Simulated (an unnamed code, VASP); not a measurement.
# Two plane-wave programs on InP

File POSCAR:

```
InP
1.0
    0.0000000000      2.9092653808      2.9092653808
    2.9092653808      0.0000000000      2.9092653808
    2.9092653808      2.9092653808      0.0000000000
In P
1 1
Direct
    0.0000000000      0.0000000000      0.0000000000
    0.7500000000      0.7500000000      0.7500000000
```

INCAR.step1

```
ALGO     = Normal         # electronic algorithm
EDIFF    = 1E-4           # SCF threshold, eV
ENCUT    = 520            # plane-wave cutoff, eV
GGA      = PE             # functional
ISMEAR   = 0              # smearing method
LASPH    = T              # aspherical terms in the spheres
LCHARG   = F              # write CHGCAR
LREAL    = F              # projectors in reciprocal space
LWAVE    = T              # write WAVECAR
NBANDS   = 16             # bands
NELM     = 60             # most SCF steps
PREC     = Accurate       # precision mode
SIGMA    = 0.05           # smearing width, eV
```

The input INCAR.step2:

```
ALGO     = Normal         # electronic algorithm
EDIFF    = 1E-6           # SCF threshold, eV
ENCUT    = 520            # plane-wave cutoff, eV
ISIF     = 2              # what is computed and relaxed
ISMEAR   = 0              # smearing method
ISTART   = 1            
LASPH    = T              # aspherical terms in the spheres
LCHARG   = T              # write CHGCAR
LELF     = T              # ELF
LMIXTAU  = T            
LREAL    = F              # projectors in reciprocal space
LVHAR    = T            
LWAVE    = F              # write WAVECAR
METAGGA  = R2SCAN         # meta-GGA
NBANDS   = 16             # bands
NELM     = 60             # most SCF steps
PREC     = Accurate       # precision mode
SIGMA    = 0.05           # smearing width, eV
```

The input KPOINTS:

```
k-points
0
Gamma
  8 8 8
```

Input for the unnamed code:

```yaml
crystal:
  lattice:
    - [0.0, 2.9092653808, 2.9092653808]
    - [2.9092653808, 0.0, 2.9092653808]
    - [2.9092653808, 2.9092653808, 0.0]
  atoms:
    - { symbol: In, position: [0.0, 0.0, 0.0] }
    - { symbol: P, position: [0.75, 0.75, 0.75] }
basis:
  ecutwfc: 500
kpoints:
  mp_grid: { grid: [8, 8, 8] }
hamiltonian:
  xc: r2scan
scf:
  occupations: { method: gaussian, width: 0.05 }
output:
  forces: true
  stress: true
  eigenvalues: true
  write_density: true
  write_potential: true
  elf: true
  volumetric_format: npy
```

Change from the starting cell: strain -0.015 along x and y, -0.015 along z, atoms carried along.

Alike in both runs: task single point; functional r2SCAN; k mesh 8 × 8 × 8; occupations gaussian, width 0.05 eV; no spin polarisation.

|  | VASP | unnamed code |
| --- | --- | --- |
| version | VASP 6.6.1 | unnamed code |
| potentials or method | VASP PAW PBE potentials, release 64 (In_d, P) | scalar-relativistic, plane waves, PAW |
| plane-wave cutoff (eV) | 520 | 500 |
| valence electrons in the cell | 18 | 18 |

|  | VASP | unnamed code | unnamed code less VASP |
| --- | --- | --- | --- |
| gap on the k mesh at the Fermi level (eV) | 1.30 | 1.29 | -0.005 |
| least direct gap on the mesh (eV) | 1.30 | 1.29 | -0.005 |
| pressure (GPa) | 3.3 | 3.4 | +0.11 |

VASP's potentials were made for PBE, not for r2SCAN. With one functional, cell and mesh, what is left measures potentials, basis and numerics.

Time and hardware:

- unnamed code: 6.9 s of wall time on 2 threads of an Intel Xeon at 2.5 GHz (Skylake/Cascade Lake), started by `dft run input.yaml --threads 2 --pin off --max-ram 5120MiB --backend cpu --events-out ev --progress --plain --runs-dir out`.

Each run was timed once on a host shared with other jobs, which can slow it. A time includes anything else that the run computed. The unnamed code was a development build.
